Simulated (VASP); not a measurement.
# Al2O3 (R3m) in VASP: a series of runs

The runs below take Al2O3 through single point, with LDA.

All numbers are computed with VASP 6.6.1; they aren't measurements. Logs are shortened: lines on timing, memory, paths and dates and some standing lists are left out, and cuts for length are marked.

## (1) The cell of the first run

It takes space group R3m (No. 160, trigonal). The conventional cell has a = 3.002 Å, b = 3.002 Å, c = 17.300 Å, α = 90.00°, β = 90.00°, γ = 120.00°. Al (site symmetry 3m) has 6 O at 1.96 to 1.98 Å within 2.6 Å. Within 2.3 Å of Al (site symmetry 3m) lie 5 O at 1.73 to 1.96 Å. O (site symmetry 3m) has 3 Al at 1.73 Å within 2.3 Å. Within 2.7 Å of O (site symmetry 3m) lie 4 Al at 1.92 to 1.98 Å and 6 O at 2.56 to 2.61 Å. O (site symmetry 3m) has 4 Al at 1.96 Å and 6 O at 2.56 to 2.60 Å within 2.6 Å.

## (2) Single point, LDA

Input file INCAR:

```
PREC = Accurate
ENCUT = 600
EDIFF = 1E-6
ISMEAR = 0
SIGMA = 0.01
LREAL = False
LASPH = True
NELM = 120
ALGO = Normal
ISIF = 2
LWAVE = False
LCHARG = True
GGA = CA
LELF = True
LVHAR = True
NBANDS = 20
GGA_COMPAT = False
```

Input file KPOINTS:

```
Automatic mesh
0
Gamma
  5 5 5
```

Input file POSCAR:

```
Al2O3
1.0
    1.5008430000      0.8665120000      5.7667140000
   -1.5008430000      0.8665120000      5.7667140000
    0.0000000000     -1.7330250000      5.7667140000
Al O
2 3
Direct
    0.8070610000      0.8070610000      0.8070610000
    0.3067400000      0.3067400000      0.3067400000
    0.9718270000      0.9718270000      0.9718270000
    0.4178760000      0.4178760000      0.4178760000
    0.1934950000      0.1934950000      0.1934950000
```

Potentials or basis: VASP PAW LDA potentials, release 64 (Al, O).

The run is started by

```bash
cat potpaw_LDA.64/Al/POTCAR potpaw_LDA.64/O/POTCAR > POTCAR
mpirun -np 1 vasp_std > vasp.out
```

OUTCAR:

```text
PREC = Accurate
   ENCUT = 600
   EDIFF = 1E-6
   ISMEAR = 0
   LREAL = False
   LASPH = True
   NELM = 120
   ISIF = 2
   GGA = CA

 ion  position               nearest neighbor table
   1  0.807  0.807  0.807-   5 1.96   5 1.96   5 1.96   4 1.98   4 1.98   4 1.98   2 3.36   2 3.36
                             2 3.36
   2  0.307  0.307  0.307-   3 1.73   3 1.73   3 1.73   4 1.92   5 1.96   1 3.36   1 3.36   1 3.36

   3  0.972  0.972  0.972-   2 1.73   2 1.73   2 1.73
   4  0.418  0.418  0.418-   2 1.92   1 1.98   1 1.98   1 1.98
   5  0.193  0.193  0.193-   2 1.96   1 1.96   1 1.96   1 1.96

  LATTYP: Found a trigonal (rhomboedric) cell.
 ALAT       =     6.0214917682
 COS(alpha) =     0.8757511207

  Lattice vectors:

 A1 = (   1.5008430000,   0.8665120000,   5.7667140000)
 A2 = (  -1.5008430000,   0.8665120000,   5.7667140000)
 A3 = (   0.0000000000,  -1.7330250000,   5.7667140000)

Analysis of symmetry for initial positions (statically):
=====================================================================
 Subroutine PRICEL returns:
 Original cell was already a primitive cell.

 Routine SETGRP: Setting up the symmetry group for a
 trigonal (rhombohedral) supercell.

 Subroutine GETGRP returns: Found  6 space group operations
 (whereof  6 operations were pure point group operations)
 out of a pool of 12 trial point group operations.

The static configuration has the point symmetry C_3v.

Analysis of symmetry for dynamics (positions and initial velocities):
=====================================================================
 Subroutine PRICEL returns:
 Original cell was already a primitive cell.

 Routine SETGRP: Setting up the symmetry group for a
 trigonal (rhombohedral) supercell.

 Subroutine GETGRP returns: Found  6 space group operations
 (whereof  6 operations were pure point group operations)
 out of a pool of 12 trial point group operations.

The dynamic configuration has the point symmetry C_3v.

 Subroutine INISYM returns: Found  6 space group operations
 (whereof  6 operations are pure point group operations),
 and found     1 'primitive' translations

----------------------------------------------------------------------------------------

                                     Primitive cell

  volume of cell :      44.9976

  direct lattice vectors                    reciprocal lattice vectors
     1.500843000  0.866512000  5.766714000     0.333146105  0.192341944  0.057803005
    -1.500843000  0.866512000  5.766714000    -0.333146105  0.192341944  0.057803005
     0.000000000 -1.733025000  5.766714000     0.000000000 -0.384683888  0.057802972

  length of vectors
     6.021491768  6.021491768  6.021492008     0.389002491  0.389002491  0.389002413

  position of ions in fractional coordinates (direct lattice)
     0.807061000  0.807061000  0.807061000
     0.306740000  0.306740000  0.306740000
     0.971827000  0.971827000  0.971827000
     0.417876000  0.417876000  0.417876000
     0.193495000  0.193495000  0.193495000

  ion indices of the primitive-cell ions
   primitive index   ion index
                 1           1
                 2           2
                 3           3
                 4           4
                 5           5

----------------------------------------------------------------------------------------

 KPOINTS: Automatic mesh

Automatic generation of k-mesh.
 Grid dimensions read from file:
 generate k-points for:    5    5    5

 Generating k-lattice:

  Cartesian coordinates                     Fractional coordinates (reciprocal lattice)
     0.066629221  0.038468389  0.011560601     0.200000000  0.000000000  0.000000000
    -0.066629221  0.038468389  0.011560601     0.000000000  0.200000000  0.000000000
     0.000000000 -0.076936778  0.011560594    -0.000000000 -0.000000000  0.200000000

  Length of vectors
     0.077800498  0.077800498  0.077800483

  Shift w.r.t. Gamma in fractional coordinates (k-lattice)
     0.000000000  0.000000000  0.000000000

 Subroutine IBZKPT returns following result:
 ===========================================

 Found     19 irreducible k-points:

 Following reciprocal coordinates:
            Coordinates               Weight
  0.000000  0.000000  0.000000      1.000000
  0.200000  0.000000  0.000000      6.000000
  0.400000  0.000000 -0.000000      6.000000
  0.200000  0.200000  0.000000      6.000000
  0.400000  0.200000 -0.000000     12.000000
 -0.400000  0.200000  0.000000     12.000000
[... 11 lines left out ...]
  0.400000  0.400000  0.400000      2.000000
 -0.400000  0.400000  0.400000      6.000000
   k-points           NKPTS =     19   k-points in BZ     NKDIM =     19   number of bands    NBANDS=     20
   number of dos      NEDOS =    301   number of ions     NIONS =      5
   total plane-waves  NPLWV = 110592
   dimension x,y,z NGX =    48 NGY =   48 NGZ =   48
   dimension x,y,z NGXF=    96 NGYF=   96 NGZF=   96
   ions per type =               2   3
   NGX,Y,Z   is equivalent  to a cutoff of  13.25, 13.25, 13.25 a.u.
   NGXF,Y,Z  is equivalent  to a cutoff of  26.50, 26.50, 26.50 a.u.
 SYSTEM =  unknown system
   PREC   = accura    normal or accurate (medium, high low for compatibility)
   ISTART =      0    job   : 0-new  1-cont  2-samecut
   ICHARG =      2    charge: 1-file 2-atom 10-const
   ISPIN  =      1    spin polarized calculation?
   LNONCOLLINEAR =      F non collinear calculations
   LSORBIT =      F    spin-orbit coupling
   LASPH  =      T    aspherical Exc in radial PAW
   ENCUT  =  600.0 eV  44.10 Ry    6.64 a.u.  12.03 12.03 12.03*2*pi/ulx,y,z
   NELM   =    120;   NELMIN=  2; NELMDL= -5     # of ELM steps
   EDIFF  = 0.1E-05   stopping-criterion for ELM
   LREAL  =      F    real-space projection
   EDIFFG = 0.1E-04   stopping-criterion for IOM
   NSW    =      0    number of steps for IOM
   IBRION =     -1    ionic relax: 0-MD 1-quasi-New 2-CG
   NFREE  =      0    steps in history (QN), initial steepest desc. (CG)
   ISIF   =      2    stress and relaxation
   ISYM   =      2    0-nonsym 1-usesym 2-fastsym
   POTIM  = 0.5000    time-step for ionic-motion
   TEBEG  =    0.0;   TEEND  =   0.0 temperature during run
   PSTRESS=    0.0 pullay stress
   NELECT =      24.0000    total number of electrons
   NUPDOWN=      -1.0000    fix difference up-down
   EMIN   =  10.00;   EMAX   =-10.00  energy-range for DOS
   EFERMI =   0.00;   METHOD = LEGACY
   ISMEAR =     0;   SIGMA  =   0.01  broadening in eV -4-tet -1-fermi 0-gaus
   EFERMI_NEDOS =   21; number of points for ismear=-14 and -15
   IALGO  =     38    algorithm
   IMIX   =      4    mixing-type and parameters
     AMIX     =   0.40;   BMIX     =  1.00
     AMIX_MAG =   1.60;   BMIX_MAG =  1.00
  volume/ion in A,a.u.               =       9.00        60.73
  Fermi-wavevector in a.u.,A,eV,Ry     =   1.327645  2.508886 23.982196  1.762642
  Thomas-Fermi vector in A             =   2.456942
   LORBIT       =      0    0 simple, 1 ext, 2 COOP (PROOUT), +10 PAW based schemes
   GGA     = CA    functional components
   LHFCALC =     F    Hartree Fock is set to
   AEXX    =    0.0000 exact exchange contribution
   IVDW    =     0    specifies the selected vdW correction
   LEPSILON=     F    determine dielectric tensor
   LRPA    =     F    only Hartree local field effects (RPA)
 non-spin polarized calculation
 Gauss-broadening in eV      SIGMA  =   0.01
  energy-cutoff  :      600.00
  volume of cell :       45.00
 maximum number of plane-waves:      1518
   NGX = 23   NGY = 23   NGZ = 23

 number of electron      24.0000000 magnetization

 Free energy of the ion-electron system (eV)
  ---------------------------------------------------
  ext. energy  EPLUGINS =         0.00000000
  ---------------------------------------------------
  free energy    TOTEN  =       -40.96919934 eV

  energy without entropy =      -40.96919934  energy(sigma->0) =      -40.96919934

 E-fermi :   6.1741     XC(G=0): -11.8382

 val. band max:        6.0253412012   @ k =   0.0000   0.0000   0.0000
 cond. band min:      10.2461553341   @ k =   0.0000   0.0000   0.0000
 fundamental gap:      4.2208141329
 Fermi energy:         6.1741147336

 k-point     1 :       0.0000    0.0000    0.0000
  band No.  band energies     occupation
      1     -13.5919      2.00000
      2     -11.7856      2.00000
      3     -10.6151      2.00000
      4       0.9587      2.00000
      5       1.5132      2.00000
      6       2.1166      2.00000
[... 12 lines left out ...]
     19      19.7276      0.00000
     20      19.7276      0.00000

 k-point     2 :       0.2000    0.0000    0.0000
  band No.  band energies     occupation
      1     -13.1835      2.00000
      2     -11.5616      2.00000
      3     -10.4639      2.00000
      4       0.0486      2.00000
      5       1.1125      2.00000
      6       1.8888      2.00000
[... 12 lines left out ...]
     19      19.4178      0.00000
     20      20.3090      0.00000

 k-point     3 :       0.4000    0.0000   -0.0000
  band No.  band energies     occupation
      1     -12.3590      2.00000
      2     -11.0866      2.00000
      3     -10.3941      2.00000
      4      -1.2776      2.00000
      5       0.2987      2.00000
      6       1.0341      2.00000
[... 12 lines left out ...]
     19      19.8337      0.00000
     20      20.7610      0.00000

 k-point     4 :       0.2000    0.2000    0.0000
  band No.  band energies     occupation
      1     -13.1619      2.00000
      2     -11.6361      2.00000
      3     -10.4061      2.00000
      4       0.0681      2.00000
      5       1.0216      2.00000
      6       1.8663      2.00000
[... 12 lines left out ...]
     19      19.3250      0.00000
     20      20.0777      0.00000

 k-point     5 :       0.4000    0.2000   -0.0000
  band No.  band energies     occupation
      1     -12.5256      2.00000
      2     -11.2690      2.00000
      3     -10.3201      2.00000
      4      -0.6378      2.00000
      5       0.5020      2.00000
      6       0.8029      2.00000
[... 12 lines left out ...]
     19      19.0213      0.00000
     20      20.3937      0.00000

 k-point     6 :      -0.4000    0.2000    0.0000
  band No.  band energies     occupation
      1     -12.0725      2.00000
      2     -10.8433      2.00000
      3     -10.4752      2.00000
      4      -1.0975      2.00000
      5      -0.0053      2.00000
      6       0.6926      2.00000
[... 12 lines left out ...]
     19      19.7057      0.00000
     20      20.3633      0.00000

 k-point     7 :      -0.2000    0.2000    0.0000
  band No.  band energies     occupation
      1     -12.5591      2.00000
      2     -11.1801      2.00000
      3     -10.3700      2.00000
      4      -0.7165      2.00000
      5       0.4495      2.00000
      6       0.6886      2.00000
[... 12 lines left out ...]
     19      18.8642      0.00000
     20      20.5291      0.00000
[... 162 lines left out ...]
 k-point    15 :      -0.4000    0.4000    0.2000
  band No.  band energies     occupation
      1     -12.4640      2.00000
      2     -11.4060      2.00000
      3     -10.2538      2.00000
      4      -0.5148      2.00000
      5       0.7120      2.00000
      6       1.1012      2.00000
[... 12 lines left out ...]
     19      19.5325      0.00000
     20      20.4618      0.00000

 k-point    16 :      -0.2000    0.4000    0.2000
  band No.  band energies     occupation
      1     -12.0674      2.00000
      2     -10.8290      2.00000
      3     -10.4996      2.00000
      4      -1.0824      2.00000
      5       0.0259      2.00000
      6       0.4384      2.00000
[... 12 lines left out ...]
     19      19.4995      0.00000
     20      20.5719      0.00000

 k-point    17 :      -0.4000   -0.4000    0.2000
  band No.  band energies     occupation
      1     -12.3022      2.00000
      2     -11.2099      2.00000
      3     -10.3433      2.00000
      4      -1.0871      2.00000
      5       0.1915      2.00000
      6       1.1421      2.00000
[... 12 lines left out ...]
     19      19.2962      0.00000
     20      20.8341      0.00000

 k-point    18 :       0.4000    0.4000    0.4000
  band No.  band energies     occupation
      1     -13.3569      2.00000
      2     -12.3992      2.00000
      3     -10.1653      2.00000
      4      -0.0639      2.00000
      5       2.1031      2.00000
      6       2.1031      2.00000
[... 12 lines left out ...]
     19      19.8041      0.00000
     20      20.1569      0.00000

 k-point    19 :      -0.4000    0.4000    0.4000
  band No.  band energies     occupation
      1     -12.9786      2.00000
      2     -12.0641      2.00000
      3     -10.1360      2.00000
      4       0.3615      2.00000
      5       0.6877      2.00000
      6       1.8549      2.00000
[... 12 lines left out ...]
     19      19.2939      0.00000
     20      20.5681      0.00000

------------------------ aborting loop because EDIFF is reached ----------------------------------------

  FORCE on cell =-STRESS in cart. coord.  units (eV):
  Direction    XX          YY          ZZ          XY          YZ          ZX
  --------------------------------------------------------------------------------------
  -------------------------------------------------------------------------------------
  Total       -0.8192602     -0.8192606     -1.2145261     -0.0000000      0.0000001      0.0000000
  in kB      -29.1704241    -29.1704391    -43.2441880     -0.0000000      0.0000025      0.0000000
  external PRESSURE =     -33.8616838 kB  Pullay stress =       0.0000000 kB

 VOLUME and BASIS-vectors are now :
 -----------------------------------------------------------------------------
  energy-cutoff  :      600.00
  volume of cell :       45.00
      direct lattice vectors                 reciprocal lattice vectors
     1.500843000  0.866512000  5.766714000     0.333146105  0.192341944  0.057803005
    -1.500843000  0.866512000  5.766714000    -0.333146105  0.192341944  0.057803005
     0.000000000 -1.733025000  5.766714000     0.000000000 -0.384683888  0.057802972

 POSITION                                       TOTAL-FORCE (eV/Angst)
 -----------------------------------------------------------------------------------
      0.00000     -0.00000     13.96227         0.000000      0.000000     -0.019901
      0.00000     -0.00000      5.30665         0.000000     -0.000000      0.002175
      0.00000     -0.00000     16.81275         0.000000      0.000000     -0.001709
      0.00000     -0.00000      7.22931         0.000000     -0.000000      0.015460
      0.00000     -0.00000      3.34749         0.000000     -0.000000      0.003975
 -----------------------------------------------------------------------------------
    total drift:                               -0.000000      0.000029     -0.000111

  FREE ENERGIE OF THE ION-ELECTRON SYSTEM (eV)
  ---------------------------------------------------
  free  energy   TOTEN  =       -40.9691993448 eV

  energy  without entropy=      -40.9691993448  energy(sigma->0) =      -40.96919934
```

Run time: 51 s. Hardware: 1 thread of Intel Xeon 8481C, shared host; peak memory 0.24 GiB.

What came out:

| Item | Value |
| --- | --- |
| Free energy | -40.9692 eV |
| Pressure | -3.4 GPa |
| Largest force | 0.020 eV/Å |
| Band gap on the k mesh | 4.22 eV |

Forces on the atoms (eV/Å):
```
Al   0.000  0.000 -0.020
Al   0.000  0.000  0.002
O    0.000  0.000 -0.002
O    0.000  0.000  0.015
O    0.000  0.000  0.004
```

Levels at points of the mesh, in eV from the valence-band top:
```csv
k point,band 10,band 11,band 12,band 13,band 14,band 15
"(0.00, 0.00, 0.00)",-1.04,-1.04,0.00,4.22,7.51,7.68
```

Caveat: the k points lie up to 0.49 Å⁻¹ apart.

(Continued in part 2 of 3.)
